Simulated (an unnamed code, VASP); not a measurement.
## CuSn3 in VASP and in the unnamed code

Contents of INCAR:

```
  ALGO = Fast
  EDIFF = 1E-6
  ENCUT = 520
  GGA = CA
  ISIF = 2
  ISMEAR = -1
  LASPH = True
  LCHARG = False
  LREAL = False
  LWAVE = False
  NBANDS = 34
  NELM = 100
  PREC = Accurate
  SIGMA = 0.05
```

KPOINTS

```
k-points
0
Gamma
  8 8 8
```

POSCAR

```
CuSn3
1.0
   -2.2248696410      2.2248696410      4.8380137264
    2.2248696410     -2.2248696410      4.8380137264
    2.2248696410      2.2248696410     -4.8380137264
Sn Cu
3 1
Direct
    0.5000000000      0.5000000000      0.0000000000
    0.2500000000      0.7500000000      0.5000000000
    0.7500000000      0.2500000000      0.5000000000
    0.0000000000      0.0000000000      0.0000000000
```

Contents of input.yaml:

```yaml
crystal:
  lattice:
    - [-2.224869641, 2.224869641, 4.8380137264]
    - [2.224869641, -2.224869641, 4.8380137264]
    - [2.224869641, 2.224869641, -4.8380137264]
  atoms:
    - { symbol: Sn, position: [0.5, 0.5, 0.0] }
    - { symbol: Sn, position: [0.25, 0.75, 0.5] }
    - { symbol: Sn, position: [0.75, 0.25, 0.5] }
    - { symbol: Cu, position: [0.0, 0.0, 0.0] }
kpoints:
  mp_grid: { grid: [8, 8, 8] }
scf:
  occupations: { method: fermi_dirac, width: 0.05 }
hamiltonian:
  xc: lda
  pseudopotentials: { kind: all_electron, lapw: { basis_error: 0.002 } }
output:
  forces: true
  stress: true
  eigenvalues: true
```

Change from the starting cell: volume scaled by 0.98.

Alike in both runs: task single point; functional LDA; k mesh 8 × 8 × 8; occupations fermi-dirac, width 0.05 eV; no spin polarisation.

|  | VASP | unnamed code |
| --- | --- | --- |
| version | VASP 6.6.1 | unnamed code |
| potentials or method | VASP PAW LDA potentials, release 64 (Sn_d, Cu), cutoff 520 eV | all-electron LAPW, scalar-relativistic |

```tsv
	VASP	unnamed code	unnamed code less VASP
gap on the k mesh at the Fermi level (eV)	none	none	-
pressure (GPa)	-4.8	-4.8	-0.04
traceless stress, the component that is largest in VASP (GPa)	-0.13	-0.15	-0.027
```

LDA's correlation is that of Perdew and Zunger in VASP and of Perdew and Wang (1992) in the unnamed code. A gap of «none» marks a metal or a gap that the smearing closes. The unnamed code ran all-electron here, and VASP with PAW potentials.

Cost of the runs:

- unnamed code: 26 s of wall time on 2 threads of an Arm Neoverse V2, started by `dft run input.yaml --threads 2 --pin off --max-ram 8192MiB --backend cpu --events-out ev --progress --plain --runs-dir out`.

Each time is that of a single run on a host shared with other jobs, which can slow it. A run may also have computed things that aren't shown. The unnamed code was a development build.
